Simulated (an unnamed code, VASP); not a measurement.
**BAs: VASP beside the unnamed code**

Contents of POSCAR:

```
BAs
1.0
   -0.0569994677      2.4066241645      2.4066241645
    2.4066241645     -0.0569994677      2.4066241645
    2.4066241645      2.4066241645     -0.0569994677
B As
1 1
Direct
   -0.0008363756     -0.0008363756     -0.0008363756
    0.2508363756      0.2508363756      0.2508363756
```

File INCAR.step1:

```
SYSTEM = BAs
PREC = Accurate
ENCUT = 520
ISMEAR = -1
SIGMA = 0.02
LREAL = .FALSE.
LASPH = .TRUE.
NELM = 150
LNONCOLLINEAR = .TRUE.
MAGMOM = 0 0 0 0 0 0
LSORBIT = .TRUE.
GGA_COMPAT = .FALSE.
NBANDS = 20
GGA = PE
ALGO = Normal
EDIFF = 1E-4
LWAVE = .TRUE.
LCHARG = .FALSE.
```

Contents of INCAR.step2:

```
SYSTEM = BAs
PREC = Accurate
ENCUT = 520
EDIFF = 1E-6
ISMEAR = -1
SIGMA = 0.02
LREAL = .FALSE.
LASPH = .TRUE.
NELM = 150
ALGO = Normal
ISIF = 2
LWAVE = .FALSE.
LCHARG = .FALSE.
LNONCOLLINEAR = .TRUE.
MAGMOM = 0 0 0 0 0 0
LORBIT = 11
LSORBIT = .TRUE.
GGA_COMPAT = .FALSE.
LORBMOM = .TRUE.
METAGGA = R2SCAN
LMIXTAU = .TRUE.
NBANDS = 20
ISTART = 1
```

KPOINTS

```
regular mesh
0
G
  10 10 10
  0 0 0
```

Input for the unnamed code:

```yaml
crystal:
  lattice:
    - [-0.0569994677, 2.4066241645, 2.4066241645]
    - [2.4066241645, -0.0569994677, 2.4066241645]
    - [2.4066241645, 2.4066241645, -0.0569994677]
  atoms:
    - { symbol: B, position: [-0.0008363756, -0.0008363756, -0.0008363756] }
    - { symbol: As, position: [0.2508363756, 0.2508363756, 0.2508363756] }
kpoints:
  mp_grid: { grid: [10, 10, 10] }
  band_path:
    path:
      - [0.0, 0.0, 0.0]
      - [-0.5, -0.5, 0.0]
      - [-0.375, -0.375, 0.25]
      - [-0.375, 0.0, 0.375]
      - [0.0, 0.0, 0.5]
      - [-0.5, -0.25, 0.25]
      - [0.0, 0.408854, 0.408854]
    npoints: 1
hamiltonian:
  xc: r2scan
scf:
  occupations: { method: fermi_dirac, width: 0.02 }
  n_extra_bands: 8
magnetization:
  noncollinear: true
  spin_orbit: true
output:
  forces: true
  stress: true
  eigenvalues: true
```

Change from the starting cell: epitaxial_111 strain +3.0%.

Alike in both runs: task single point; functional r2SCAN; k mesh 10 × 10 × 10; occupations fermi-dirac, width 0.02 eV; non-collinear spin, spin-orbit coupling.

```csv
,VASP,unnamed code
version,VASP 6.6.1,unnamed code
potentials or method,"VASP PAW PBE potentials, release 64 (B, As)","plane waves, PAW"
plane-wave cutoff (eV),520,500
valence electrons in the cell,8,18
```

|  | VASP | unnamed code | unnamed code less VASP |
| --- | --- | --- | --- |
| pressure (GPa) | -6.5 | -6.6 | -0.14 |
| traceless stress, the component that is largest in VASP (GPa) | 3.31 | 3.30 | -0.015 |
| rms of the force components (eV/Å) | 0.003 | 0.001 | -0.0025 |

VASP's potentials were made for PBE, not for r2SCAN. Atom by atom the forces differ by 0.002 eV/Å (rms over components). The functional is the same, so the differences come from potentials, cutoffs and numerics. VASP's potentials hold 8 valence electrons a cell and the unnamed code's 18, so a difference there can come from the potentials and not from the codes.

How long it took:

|  | VASP | unnamed code |
| --- | --- | --- |
| wall time | not given | 10 s |
| run on | 1 core | 2 threads |
| processor | Intel Xeon 6975P-C (Granite Rapids) | AMD EPYC 7R13 (Zen 3) |
| GPUs | none | 1 NVIDIA H100 GPU |
| launch command | `mpirun -np 1 vasp_ncl > vasp.out` | not recorded |

Each run was timed once on a shared host, so it is rough. A time includes anything else that the run computed. The unnamed code was a development build. These times show the scale of the cost.
